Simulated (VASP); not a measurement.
# LiNbO3 (R3c) in VASP: a series of runs, part 2 of 2

VASP 6.6.1. The steps go on from the part before.

### Step 3. Single point, PBEsol (atoms moved along the polar distortion)

Input file INCAR:

```
SYSTEM = LiNbO3
PREC     = Accurate       ! precision mode
ENCUT    = 750            ! plane-wave cutoff, eV
EDIFF    = 1E-6           ! SCF threshold, eV
ISMEAR   = 0              ! smearing method
SIGMA    = 0.01           ! smearing width, eV
LREAL    = .False.        ! projectors in reciprocal space
LASPH    = .True.         ! aspherical terms in the spheres
NELM     = 120            ! most SCF steps
ALGO     = Normal         ! electronic algorithm
ISIF     = 2              ! what is computed and relaxed
LWAVE    = .False.        ! write WAVECAR
LCHARG   = .False.        ! write CHGCAR
GGA      = PS             ! functional
NBANDS   = 45             ! bands
GGA_COMPAT= .False.
```

Input file KPOINTS:

```
Automatic mesh
0
Gamma
  6 6 6
  0 0 0
```

Input file POSCAR:

```
LiNbO3
1.0
    2.5670908801      1.4821106090      4.6088339257
   -2.5670908801      1.4821106090      4.6088339257
    0.0000000000     -2.9642212230      4.6088339241
Li Nb O
2 2 6
Direct
    0.7106792526      0.7106792526      0.7106792526
    0.2106792526      0.2106792526      0.2106792526
    0.9736243937      0.9736243937      0.9736243937
    0.4736243937      0.4736243937      0.4736243937
    0.2772064799      0.6373608892      0.9293139846
    0.6373608892      0.9293139846      0.2772064799
    0.9293139846      0.2772064799      0.6373608892
    0.4293139846      0.1373608892      0.7772064799
    0.7772064799      0.4293139846      0.1373608892
    0.1373608892      0.7772064799      0.4293139846
```

Potentials or basis: VASP PAW PBE potentials, release 64 (Li_sv, Nb_sv, O).

Launch:

```sh
$ cat potpaw_PBE.64/Li_sv/POTCAR potpaw_PBE.64/Nb_sv/POTCAR potpaw_PBE.64/O/POTCAR > POTCAR
$ mpirun -np 1 vasp_std > vasp.out
```

OUTCAR:

```text
SYSTEM = LiNbO3
   PREC = Accurate
   ENCUT = 750
   EDIFF = 1E-6
   ISMEAR = 0
   LREAL = .False.
   LASPH = .True.
   NELM = 120
   ISIF = 2
   GGA = PS

 ion  position               nearest neighbor table
   1  0.711  0.711  0.711-   8 2.06  10 2.06   9 2.06   7 2.14   5 2.14   6 2.14
   2  0.211  0.211  0.211-   6 2.06   5 2.06   7 2.06   9 2.14  10 2.14   8 2.14
   3  0.974  0.974  0.974-   5 1.68   6 1.68   7 1.68
   4  0.474  0.474  0.474-  10 1.68   8 1.68   9 1.68
   5  0.277  0.637  0.929-   3 1.68   2 2.06   1 2.14
[... 1377 lines left out ...]
  in kB      500.0726909    500.0726909     22.4981887      0.0000000      0.0000002      0.0000000
  external PRESSURE =     340.8811902 kB  Pullay stress =       0.0000000 kB

 VOLUME and BASIS-vectors are now :
 -----------------------------------------------------------------------------
  energy-cutoff  :      750.00
  volume of cell :      105.21
      direct lattice vectors                 reciprocal lattice vectors
     2.567090880  1.482110609  4.608833926     0.194773003  0.112452246  0.072324874
    -2.567090880  1.482110609  4.608833926    -0.194773003  0.112452246  0.072324874
     0.000000000 -2.964221223  4.608833924     0.000000000 -0.224904492  0.072324874

 POSITION                                       TOTAL-FORCE (eV/Angst)
 -----------------------------------------------------------------------------------
      0.00000     -0.00000      9.82621         0.000000      0.000000     -0.032780
      0.00000     -0.00000      2.91296         0.000000      0.000000     -0.032780
      0.00000     -0.00000     13.46182         0.000000     -0.000000      8.320532
      0.00000     -0.00000      6.54857         0.000000     -0.000000      8.320532
     -0.92455     -1.39920      8.49814         7.098335      0.651640     -2.762584
     -0.74947      1.50028      8.49814        -2.984830     -6.473158     -2.762584
      1.67402     -0.10108      8.49814        -4.113504      5.821518     -2.762584
      0.74947     -1.46394      6.19373         2.984830     -6.473158     -2.762584
      0.89307      1.38103      6.19373         4.113504      5.821518     -2.762584
     -1.64254      0.08291      6.19373        -7.098335      0.651640     -2.762584
 -----------------------------------------------------------------------------------
    total drift:                                0.000000     -0.000000      0.000837

  FREE ENERGIE OF THE ION-ELECTRON SYSTEM (eV)
  ---------------------------------------------------
  free  energy   TOTEN  =       -78.1660094916 eV

  energy  without entropy=      -78.1660094916  energy(sigma->0) =      -78.16600949
```

stdout:

```text
POSCAR found type information on POSCAR LiNbO
 POSCAR found :  3 types and      10 ions
 scaLAPACK will be used
 -----------------------------------------------------------------------------
|                                                                             |
|                                                                             |
|     You enforced a specific xc type in the INCAR file but a different       |
|     I HOPE YOU KNOW WHAT YOU ARE DOING!                                     |
|                                                                             |
 -----------------------------------------------------------------------------

 LDA part: xc-table for (Slater+PW92), standard interpolation
 POSCAR, INCAR and KPOINTS ok, starting setup
 FFT: planning ... GRIDC
 FFT: planning ... GRID_SOFT
 FFT: planning ... GRID
 WAVECAR not read
 entering main loop
```

It took 7.8 min on 1 thread of Oxide Virtual Turin-like, shared host; peak memory 0.43 GiB.

What came out:

| Property | Result |
| --- | --- |
| Free energy | -78.1660 eV |
| Pressure | 34.1 GPa |
| Largest force | 8.321 eV/Å |
| Band gap on the k mesh | 4.13 eV |

Forces on the atoms (eV/Å):
```
Li   0.000  0.000 -0.033
Li   0.000  0.000 -0.033
Nb   0.000  0.000  8.321
Nb   0.000  0.000  8.321
O    7.098  0.652 -2.763
O   -2.985 -6.473 -2.763
O   -4.114  5.822 -2.763
O    2.985 -6.473 -2.763
O    4.114  5.822 -2.763
O   -7.098  0.652 -2.763
```

Stress tensor (GPa, compression positive):
```
50.01  0.00  0.00
 0.00 50.01  0.00
 0.00  0.00  2.25
```

Caveat: the cell differs from its parent crystal (atoms moved along the polar distortion); the stress differs along the axes, from 2 to 50 GPa; the PAW data sets were made with another functional, which shifts forces and pressure a little. A k mesh can miss the band edges.
